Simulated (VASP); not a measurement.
# ZrSi7 (P-6m2) in VASP: further runs

Runs on ZrSi7. Level: PBE. Tasks: single point.

Everything below comes from runs of VASP 6.6.1. Logs are shortened: lines on timing, memory, paths and dates and some standing lists are left out, and cuts for length are marked.

## Step 1: The cell of the first run

It takes space group P-6m2 (No. 187, hexagonal). The conventional cell has a = 5.307 Å, b = 5.307 Å, c = 5.208 Å, α = 90.00°, β = 90.00°, γ = 120.00°. Within 3.5 Å of Zr (site symmetry -6m2) lie 12 Si at 2.65 to 3.00 Å. Within 3.4 Å of Si (site symmetry mm2) lie 10 Si at 2.60 to 3.04 Å and 2 Zr at 2.65 Å. Si (site symmetry mm2) has 10 Si at 2.59 to 3.04 Å and 2 Zr at 3.00 Å within 3.4 Å. Si (site symmetry -6m2) has 12 Si at 2.65 to 3.00 Å within 3.5 Å.

The cell was generated, and may not be a known phase.

## Step 2: Single point, PBE

The input, INCAR:

```
SYSTEM = ZrSi7
ALGO = Normal ; EDIFF = 1E-6
ENCUT = 500 ; GGA = PE
GGA_COMPAT = .False. ; ISIF = 2
ISMEAR = 0 ; LASPH = .True.
LCHARG = .False. ; LREAL = .False.
LWAVE = .False. ; NBANDS = 30
NELM = 120 ; PREC = Accurate
SIGMA = 0.1
```

The input, KPOINTS:

```
k-points
0
Gamma
  6 6 4
  0 0 0
```

The input, POSCAR:

```
ZrSi7
1.0
    5.3069181971      0.0000000000      0.0000000000
   -2.6534590986      4.5959259745      0.0000000000
    0.0000000000      0.0000000000      5.2078930173
Zr Si
1 7
Direct
    0.0000000000      0.0000000000      0.0000000000
    0.4964971416      0.9929942832      0.0000000000
    0.4964971416      0.5035028584      0.0000000000
    0.0070057168      0.5035028584      0.0000000000
    0.3250487661      0.1625243831      0.5000000000
    0.8374756169      0.1625243831      0.5000000000
    0.8374756169      0.6749512339      0.5000000000
    0.3333333333      0.6666666667      0.5000000000
```

Potentials or basis: VASP PAW PBE potentials, release 64 (Zr_sv, Si).

The run is started by

```bash
$ cat potpaw_PBE.64/Zr_sv/POTCAR potpaw_PBE.64/Si/POTCAR > POTCAR
$ mpirun -np 1 vasp_std > vasp.out
```

OUTCAR:

```text
SYSTEM = ZrSi7
   EDIFF = 1E-6
   ENCUT = 500
   GGA = PE
   ISIF = 2
   ISMEAR = 0
   LASPH = .True.
   LREAL = .False.
   NELM = 120
   PREC = Accurate

 ion  position               nearest neighbor table
   1  0.000  0.000  0.000-   3 2.65   3 2.65   2 2.65   2 2.65   4 2.65   4 2.65   5 3.00   5 3.00
                             7 3.00   7 3.00   6 3.00   6 3.00
   2  0.496  0.993  0.000-   4 2.60   3 2.60   1 2.65   1 2.65   4 2.71   3 2.71   8 3.00   8 3.00
                             6 3.04   6 3.04   5 3.04   5 3.04
   3  0.496  0.504  0.000-   4 2.60   2 2.60   1 2.65   1 2.65   4 2.71   2 2.71   8 3.00   8 3.00
                             7 3.04   7 3.04   5 3.04   5 3.04
   4  0.007  0.504  0.000-   2 2.60   3 2.60   1 2.65   1 2.65   2 2.71   3 2.71   8 3.00   8 3.00
                             6 3.04   6 3.04   7 3.04   7 3.04
   5  0.325  0.163  0.500-   7 2.59   6 2.59   8 2.65   8 2.65   7 2.72   6 2.72   1 3.00   1 3.00
                             3 3.04   3 3.04   2 3.04   2 3.04
   6  0.837  0.163  0.500-   5 2.59   7 2.59   8 2.65   8 2.65   5 2.72   7 2.72   1 3.00   1 3.00
                             2 3.04   2 3.04   4 3.04   4 3.04
   7  0.837  0.675  0.500-   5 2.59   6 2.59   8 2.65   8 2.65   5 2.72   6 2.72   1 3.00   1 3.00
                             3 3.04   3 3.04   4 3.04   4 3.04
   8  0.333  0.667  0.500-   6 2.65   6 2.65   7 2.65   7 2.65   5 2.65   5 2.65   4 3.00   4 3.00
                             2 3.00   2 3.00   3 3.00   3 3.00

  LATTYP: Found a hexagonal cell.
 ALAT       =     5.3069181971
 C/A-ratio  =     0.9813403606

  Lattice vectors:

 A1 = (   5.3069181971,   0.0000000000,   0.0000000000)
 A2 = (  -2.6534590986,   4.5959259745,   0.0000000000)
 A3 = (   0.0000000000,   0.0000000000,   5.2078930173)

Analysis of symmetry for initial positions (statically):
=====================================================================
 Subroutine PRICEL returns:
 Original cell was already a primitive cell.

 Routine SETGRP: Setting up the symmetry group for a
 hexagonal supercell.

 Subroutine GETGRP returns: Found 12 space group operations
 (whereof 12 operations were pure point group operations)
 out of a pool of 24 trial point group operations.

The static configuration has the point symmetry D_3h.

Analysis of symmetry for dynamics (positions and initial velocities):
=====================================================================
 Subroutine PRICEL returns:
 Original cell was already a primitive cell.

 Routine SETGRP: Setting up the symmetry group for a
 hexagonal supercell.

 Subroutine GETGRP returns: Found 12 space group operations
 (whereof 12 operations were pure point group operations)
[... 120 lines left out ...]
   PSTRESS=    0.0 pullay stress
   NELECT =      40.0000    total number of electrons
   NUPDOWN=      -1.0000    fix difference up-down
   EMIN   =  10.00;   EMAX   =-10.00  energy-range for DOS
   EFERMI =   0.00;   METHOD = LEGACY
   ISMEAR =     0;   SIGMA  =   0.10  broadening in eV -4-tet -1-fermi 0-gaus
   EFERMI_NEDOS =   21; number of points for ismear=-14 and -15
   IALGO  =     38    algorithm
   IMIX   =      4    mixing-type and parameters
     AMIX     =   0.40;   BMIX     =  1.00
     AMIX_MAG =   1.60;   BMIX_MAG =  1.00
  volume/ion in A,a.u.               =      15.88       107.15
  Fermi-wavevector in a.u.,A,eV,Ry     =   1.113787  2.104753 16.878334  1.240523
  Thomas-Fermi vector in A             =   2.250376
   LORBIT       =      0    0 simple, 1 ext, 2 COOP (PROOUT), +10 PAW based schemes
   GGA     = PE    functional components
   LHFCALC =     F    Hartree Fock is set to
   AEXX    =    0.0000 exact exchange contribution
   IVDW    =     0    specifies the selected vdW correction
   LEPSILON=     F    determine dielectric tensor
   LRPA    =     F    only Hartree local field effects (RPA)
 non-spin polarized calculation
 Gauss-broadening in eV      SIGMA  =   0.10
  energy-cutoff  :      500.00
  volume of cell :      127.02
 maximum number of plane-waves:      3283
 NGX is ok and might be reduce to    40

 number of electron      39.9999998 magnetization

 Free energy of the ion-electron system (eV)
  ---------------------------------------------------
  ext. energy  EPLUGINS =         0.00000000
  ---------------------------------------------------
  free energy    TOTEN  =       -44.72564879 eV

  energy without entropy =      -44.70674957  energy(sigma->0) =      -44.71619918

 E-fermi :   9.7154     XC(G=0): -11.0656

 val. band max:        9.6502245705   @ k =   0.5000  -0.0000   0.5000
 cond. band min:       9.7529502409   @ k =   0.3333   0.1667   0.2500
 fundamental gap:      0.1027256704
 Fermi energy:         9.7153649445

 k-point     1 :       0.0000    0.0000    0.0000
  band No.  band energies     occupation
      1     -39.0589      2.00000
      2     -17.2763      2.00000
      3     -17.2763      2.00000
      4     -17.1822      2.00000
      5      -3.6580      2.00000
      6       0.0129      2.00000
[... 682 lines left out ...]
     29      12.5253      0.00000
     30      13.0283      0.00000

------------------------ aborting loop because EDIFF is reached ----------------------------------------

  FORCE on cell =-STRESS in cart. coord.  units (eV):
  Direction    XX          YY          ZZ          XY          YZ          ZX
  --------------------------------------------------------------------------------------
  -------------------------------------------------------------------------------------
  Total        1.5625397      1.5625397     -3.2282935     -0.0000000      0.0000000     -0.0000000
  in kB       19.7089807     19.7089807    -40.7198457     -0.0000000      0.0000000     -0.0000000
  external PRESSURE =      -0.4339614 kB  Pullay stress =       0.0000000 kB

 VOLUME and BASIS-vectors are now :
 -----------------------------------------------------------------------------
  energy-cutoff  :      500.00
  volume of cell :      127.02
      direct lattice vectors                 reciprocal lattice vectors
     5.306918197  0.000000000  0.000000000     0.188433280  0.108792005  0.000000000
    -2.653459099  4.595925975  0.000000000     0.000000000  0.217584009  0.000000000
     0.000000000  0.000000000  5.207893017     0.000000000  0.000000000  0.192016233

 POSITION                                       TOTAL-FORCE (eV/Angst)
 -----------------------------------------------------------------------------------
      0.00000      0.00000      0.00000         0.000000     -0.000000     -0.000000
     -0.00000      4.56373      0.00000         0.000000     -0.179655      0.000000
      1.29885      2.31406      0.00000        -0.155586      0.089828     -0.000000
     -1.29885      2.31406      0.00000         0.155586      0.089828     -0.000000
      1.29376      0.74695      2.60395         0.308433      0.178074     -0.000000
      4.01316      0.74695      2.60395        -0.308433      0.178074     -0.000000
      2.65346      3.10203      2.60395         0.000000     -0.356148     -0.000000
     -0.00000      3.06395      2.60395         0.000000     -0.000000     -0.000000
 -----------------------------------------------------------------------------------
    total drift:                                0.000000     -0.000000      0.000000

  FREE ENERGIE OF THE ION-ELECTRON SYSTEM (eV)
  ---------------------------------------------------
  free  energy   TOTEN  =       -44.7256487851 eV

  energy  without entropy=      -44.7067495700  energy(sigma->0) =      -44.71619918
```

It took 71 s on 1 thread of Intel Xeon 8481C, shared host; peak memory 0.26 GiB.

What came out:

* Free energy: -44.7256 eV
* Pressure: 0.0 GPa
* Largest force: 0.356 eV/Å
* Band gap on the k mesh: zero (bands 20 and 21 overlap by 2.21 eV)

Forces on the atoms (eV/Å):
```
Zr   0.000  0.000  0.000
Si   0.000 -0.180  0.000
Si  -0.156  0.090  0.000
Si   0.156  0.090  0.000
Si   0.308  0.178  0.000
Si  -0.308  0.178  0.000
Si   0.000 -0.356  0.000
Si   0.000  0.000  0.000
```

Stress tensor (GPa, compression positive):
```
 1.97  0.00  0.00
 0.00  1.97  0.00
 0.00  0.00 -4.07
```

Levels at points of the mesh, in eV from the Fermi level:
| k point | band 17 | band 18 | band 19 | band 20 | band 21 | band 22 | band 23 | band 24 |
| --- | --- | --- | --- | --- | --- | --- | --- | --- |
| (0.00, 0.00, 0.00) | -2.06 | -2.06 | -1.62 | -1.62 | -0.64 | -0.64 | -0.31 | 1.70 |
| (0.50, 0.00, 0.00) | -1.33 | -1.31 | -1.12 | -0.90 | 0.40 | 0.42 | 1.08 | 1.78 |
| (0.00, 0.00, 0.50) | -3.49 | -3.22 | -1.03 | 0.78 | 1.51 | 1.51 | 2.34 | 2.58 |
| (0.50, 0.00, 0.50) | -1.04 | -0.88 | -0.63 | -0.41 | -0.07 | 0.52 | 0.70 | 0.93 |

Caveat: the stress differs along the axes, from -4 to 2 GPa.

## Step 3: Single point, PBE

This run uses another cell than the first one, of 15.91 Å³/atom.

The input, INCAR:

```
SYSTEM = ZrSi7
PREC = Accurate ; ENCUT = 500
EDIFF = 1E-6 ; ISMEAR = 0
SIGMA = 0.2 ; LREAL = .False.
LASPH = .True. ; NELM = 120
ALGO = Normal ; ISIF = 2
LWAVE = .False. ; LCHARG = .False.
GGA = PE ; NBANDS = 30
GGA_COMPAT = .False.
```

The input, KPOINTS:

```
regular mesh
0
Gamma
  3 3 3
  0 0 0
```

The input, POSCAR:

```
ZrSi7
1.0
    5.4732003074     -0.0000000025      0.0000000000
   -2.7366001515      4.7399305074      0.0000000000
    0.0000000000      0.0000000000      4.9067388859
Zr Si
1 7
Direct
    0.0000000000      0.0000000000      0.0000000000
   -0.0343397795      0.4828301102      0.0000000000
    0.5171698898      1.0343397795      0.0000000000
    0.5171698898      0.4828301102      0.0000000000
    0.1691079133      0.8308920867      0.5000000000
    0.1691079133      0.3382158267      0.5000000000
    0.6617841733      0.8308920867      0.5000000000
    0.6666666667      0.3333333333      0.5000000000
```

Potentials or basis: VASP PAW PBE potentials, release 64 (Zr_sv, Si).

The run is started by

```bash
$ cat potpaw_PBE.64/Zr_sv/POTCAR potpaw_PBE.64/Si/POTCAR > POTCAR
$ mpirun -np 1 vasp_std > vasp.out
```

Wall time 22 s (1 thread of Intel Xeon 8481C, shared host); peak memory 0.23 GiB.

Results (log left out):

| Quantity | Value |
| --- | --- |
| Free energy | -45.0532 eV |
| Pressure | -0.4 GPa |
| Largest force | 0.036 eV/Å |
| Band gap on the k mesh | zero (bands 20 and 21 overlap by 2.17 eV) |

Forces on the atoms (eV/Å):
```
Zr   0.000  0.000  0.000
Si  -0.031 -0.018  0.000
Si   0.000  0.036  0.000
Si   0.031 -0.018  0.000
Si  -0.022  0.012  0.000
Si   0.000 -0.025  0.000
Si   0.022  0.012  0.000
Si   0.000  0.000  0.000
```

Stress tensor (GPa, compression positive):
```
-0.47  0.00  0.00
 0.00 -0.47  0.00
 0.00  0.00 -0.16
```

Levels at points of the mesh, in eV from the Fermi level:
```
           k point  band 16  band 17  band 18  band 19  band 20  band 21  band 22  band 23  band 24  band 25
(0.00, 0.00, 0.00)    -2.83    -2.23    -2.23    -1.18    -1.18    -1.03    -1.03    -0.98     1.56     2.59
```

Caveat: the k points lie up to 0.44 Å⁻¹ apart, too coarse for converged energies and pressures of a metal.

The gap in the log of VASP goes by the Fermi energy; the results here count the filled bands.